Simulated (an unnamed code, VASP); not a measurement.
One calculation of RbAg4, two programs

File INCAR:

```
SYSTEM = RbAg4
  ALGO = Normal
  EDIFF = 1E-7
  EDIFFG = -0.08
  ENCUT = 630
  GGA = PE
  GGA_COMPAT = .False.
  IBRION = 2
  ISIF = 3
  ISMEAR = 0
  LASPH = .True.
  LCHARG = .False.
  LREAL = .False.
  LWAVE = .False.
  NELM = 120
  NELMIN = 4
  NSW = 36
  PREC = Accurate
  SIGMA = 0.2
```

File KPOINTS:

```
k-points
0
Gamma
  4 4 3
  0 0 0
```

File POSCAR:

```
RbAg4
1.0
    5.2791633500      0.0000000000      0.0000000000
   -2.6395816800      4.5718895700      0.0000000000
    0.0000000000      0.0000000000      5.6900764600
Rb Ag
1 4
Direct
    0.0000000000      0.0000000000      0.5000000000
    0.5198922900      0.0000000000      0.0000000000
    0.0000000000      0.5198922900      0.0000000000
    0.4801077100      0.4801077100      0.0000000000
    0.0000000000      0.0000000000      0.0000000000
```

Input for the unnamed code:

```yaml
crystal:
  lattice:
    - [5.27916335, 0.0, 0.0]
    - [-2.63958168, 4.57188957, 0.0]
    - [0.0, 0.0, 5.69007646]
  atoms:
    - { symbol: Rb, position: [0.0, 0.0, 0.5] }
    - { symbol: Ag, position: [0.51989229, 0.0, 0.0] }
    - { symbol: Ag, position: [0.0, 0.51989229, 0.0] }
    - { symbol: Ag, position: [0.48010771, 0.48010771, 0.0] }
    - { symbol: Ag, position: [0.0, 0.0, 0.0] }
basis:
  ecutwfc: 420
kpoints:
  mp_grid: { grid: [4, 4, 3] }
hamiltonian:
  xc: pbe
scf:
  occupations: { method: gaussian, width: 0.2 }
  lower_state_search: "off"
output:
  forces: true
  stress: true
  eigenvalues: true
relax:
  adjacent_minimum: "off"
  f_tol: 0.08
  max_steps: 16
  cell: { stress_tol: 0.8 }
```

Alike in both runs: task relaxation of cell and atoms; functional PBE; k mesh 4 × 4 × 3; occupations gaussian, width 0.2 eV; no spin polarisation.

```csv
,VASP,unnamed code
version,VASP 6.6.1,unnamed code
potentials or method,"VASP PAW PBE potentials, release 64 (Rb_sv, Ag_sv_GW)","scalar-relativistic, plane waves, PAW"
plane-wave cutoff (eV),630,420
valence electrons in the cell,85,85
```

```tsv
	VASP	unnamed code	unnamed code less VASP
gap on the k mesh at the Fermi level, each at its own relaxed structure (eV)	none	none	-
relaxed volume (Å³/atom)	33.78	35.12	+1.339
relaxed length of the cell vector where the two differ most in proportion (Å)	6.347	6.529	+0.1825
```

A gap of «none» marks a metal or a gap that the smearing closes.

The k mesh is coarse, so the values compare programs but aren't converged. Noted on VASP's run: the volume moved by over 15 %.

Cost of the runs:

|  | unnamed code | VASP |
| --- | --- | --- |
| wall time | 30 s | not given |
| run on | 1 thread | 1 core |
| processor | Intel Xeon Platinum 8259CL (Skylake/Cascade Lake) | AMD EPYC 7R13 (Zen 3) |
| launch command | `dft run input.yaml --threads 1 --pin off --max-ram 2560MiB --backend cpu --events-out ev --progress --plain --runs-dir out` | `mpirun -np 1 vasp_std > vasp.out` |

Each run was timed once on a host shared with other jobs, which can slow it. The unnamed code's time covers its whole relaxation, of 5 steps. The unnamed code was a development build.
